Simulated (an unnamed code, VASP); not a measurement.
**Ca: VASP beside the unnamed code**

```
Ca
1.0
     0.00000    2.72742    2.72742
     2.72742    0.00000    2.72742
     2.72742    2.72742    0.00000
Ca
1
Cartesian
  0.0000 0.0000 0.0000
```

Alike in both runs: task relaxation of cell and atoms; functional PBEsol; k mesh 14 × 14 × 14; occupations fermi-dirac, width 0.15 eV; no spin polarisation.

|  | VASP | unnamed code |
| --- | --- | --- |
| version | VASP 6.6.1 | unnamed code |
| potentials or method | VASP PAW PBE potentials, release 64 (Ca_sv) | scalar-relativistic, plane waves, PAW |
| plane-wave cutoff (eV) | 500 | 420 |
| valence electrons in the cell | 10 | 10 |

|  | VASP | unnamed code | unnamed code less VASP |
| --- | --- | --- | --- |
| gap on the k mesh at the Fermi level, each at its own relaxed structure (eV) | none | none | - |
| relaxed volume (Å³/atom) | 40.69 | 40.68 | -0.019 |
| relaxed length of the cell vector where the two differ most in proportion (Å) | 3.861 | 3.860 | -0.0006 |

VASP's potentials were made for PBE, not for PBEsol, and the unnamed code warns of the same on its side. A gap of «none» marks a metal or a gap that the smearing closes.

Cost of the runs:

- unnamed code: 2.2 s of wall time on 4 threads of an AMD EPYC 7R13 (Zen 3), started by `dft run input.yaml --threads 4 --pin off --max-ram 10240MiB --backend cpu --events-out ev --progress --plain --runs-dir out`.

Each time is that of a single run on a shared host, so it is rough. The unnamed code's time covers its whole relaxation, of 4 steps. The unnamed code was a development build. These times show the scale of the cost.
